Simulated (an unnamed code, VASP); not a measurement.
## Hf2Si: VASP beside the unnamed code

```
CELL_PARAMETERS angstrom
-3.25584 3.26711 2.58180
3.26967 -3.30366 2.64569
3.22887 3.27669 -2.62815
ATOMIC_POSITIONS crystal
Hf 0.83758 0.64776 0.50120
Hf 0.34445 0.83546 0.18105
Hf 0.16116 0.34470 0.49634
Hf 0.64501 0.15856 0.80486
Si 0.76100 0.76283 0.01355
Si 0.25702 0.25213 0.99144
```

Change from the starting cell: kmesh displaced: [4, 4, 4] Gamma-centred.

Alike in both runs: task single point; functional PBEsol; k mesh 4 × 4 × 4; occupations gaussian, width 0.1 eV; no spin polarisation.

|  | VASP | unnamed code |
| --- | --- | --- |
| version | VASP 6.6.1 | unnamed code |
| potentials or method | VASP PAW PBE potentials, release 64 (Hf_pv, Si), cutoff 520 eV | scalar-relativistic, plane waves, PAW |
| valence electrons in the cell | 48 | 112 |

The unnamed code gave:

| Property | Result |
| --- | --- |
| gap on the k mesh at the Fermi level (eV) | none |
| pressure (GPa) | -2.5 |
| traceless stress, the component that is largest in VASP (GPa) | 2.35 |
| rms of the force components (eV/Å) | 0.397 |

Task: Estimate VASP's values.

Result: gap on the k mesh at the Fermi level (eV): none; pressure (GPa): -2.7; traceless stress, the component that is largest in VASP (GPa): 2.36; rms of the force components (eV/Å): 0.398.

VASP's potentials were made for PBE, not for PBEsol. Atom by atom the forces differ by 0.005 eV/Å (rms over components). A gap of «none» marks a metal or a gap that the smearing closes. VASP's potentials hold 48 valence electrons a cell and the unnamed code's 112, so a difference there can come from the potentials and not from the codes.

The k mesh is coarse, so the values compare programs but aren't converged. Spin-orbit coupling is off throughout.

Run times:

- unnamed code: 46 s of wall time on 1 thread of an Intel Xeon at 2.5 GHz (Skylake/Cascade Lake), started by `dft run input.yaml --threads 1 --pin off --max-ram 2560MiB --backend cpu --events-out ev --progress --plain --runs-dir out`.

Each time is that of a single run on a shared host, so it is rough. A time includes anything else that the run computed. The unnamed code was a development build.
